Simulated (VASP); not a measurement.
Here is a VASP 6.6.1 calculation.

The input INCAR:

```
ALGO = Normal
EDIFF = 1E-6
ENCUT = 600
GGA = PE
GGA_COMPAT = False
ISIF = 2
ISMEAR = 0
LASPH = True
LCHARG = False
LMAXMIX = 6
LREAL = False
LWAVE = False
NBANDS = 69
NELM = 200
PREC = Accurate
SIGMA = 0.2
```

Contents of KPOINTS:

```
k-points
0
Gamma
  6 4 2
```

File POSCAR:

```
TmGa3Hg3As2N4
1.0
    3.3691525855      0.0025396353      0.0250031816
   -0.0380408597      8.2564684703      0.0624797238
   -0.4100730065     -2.7542568783      9.5725160797
Tm Ga Hg As N
1 3 3 2 4
Direct
    0.2971463018      0.8233380341      0.6882251509
    0.2826742652      0.2115854534      0.5583490277
    0.7728167088      0.8572413036      0.4508687399
    0.7774630782      0.4578125284      0.4942284531
    0.6076651404      0.7567405998      0.1915490575
    0.2756514727      0.2535615411      0.1900729238
    0.8109637080      0.4039214404      0.8669355624
    0.2932682922      0.1540109698      0.9289070172
    0.3308983162      0.6851188764      0.9360766380
    0.7907445298      0.3182992426      0.6283361625
    0.7850591610      0.6965496136      0.5736546409
    0.2781335776      0.9740565448      0.5309859177
    0.2678764482      0.3513317721      0.4060846784
```

Potentials or basis: VASP PAW PBE potentials, release 64 (Tm_3, Ga_d, Hg, As, N), 4f in core.

Launch:

```console
$ cat potpaw_PBE.64/Tm_3/POTCAR potpaw_PBE.64/Ga_d/POTCAR potpaw_PBE.64/Hg/POTCAR potpaw_PBE.64/As/POTCAR potpaw_PBE.64/N/POTCAR > POTCAR
$ mpirun -np 1 vasp_std > vasp.out
```

Question: Predict the largest force.

Answer: 0.240 eV/Å.

Question: Predict the band gap on the k mesh.

Answer: Zero (bands 57 and 58 overlap by 2.02 eV).

Question: Estimate the pressure.

Answer: 0.5 GPa.

Forces in eV/Å, atoms in the order of the input:
```
Tm   0.002  0.055  0.234
Ga  -0.003 -0.022  0.005
Ga   0.001  0.017 -0.009
Ga   0.001  0.007 -0.007
Hg   0.007 -0.004  0.012
Hg   0.006 -0.019 -0.113
Hg  -0.001 -0.004  0.033
As   0.005 -0.020 -0.038
As  -0.011  0.025 -0.009
N    0.005 -0.006 -0.041
N   -0.005 -0.138 -0.161
N    0.003  0.077 -0.050
N   -0.009  0.031  0.145
```

Caveat: spin-orbit coupling is left out, which moves the levels of the heavy elements; the 4f electrons are frozen in the core, so they carry no moment and show no levels; the run has no spin polarisation. With open d or f shells a metallic result of PBE can be an artefact of self-interaction; +U or a hybrid may open a gap.

The PBE single point behind this (13 atoms in its input) needed 25 min of wall time on one MPI rank of Intel Xeon Platinum 8259CL (Skylake/Cascade Lake). The host was shared, so the time is rough.
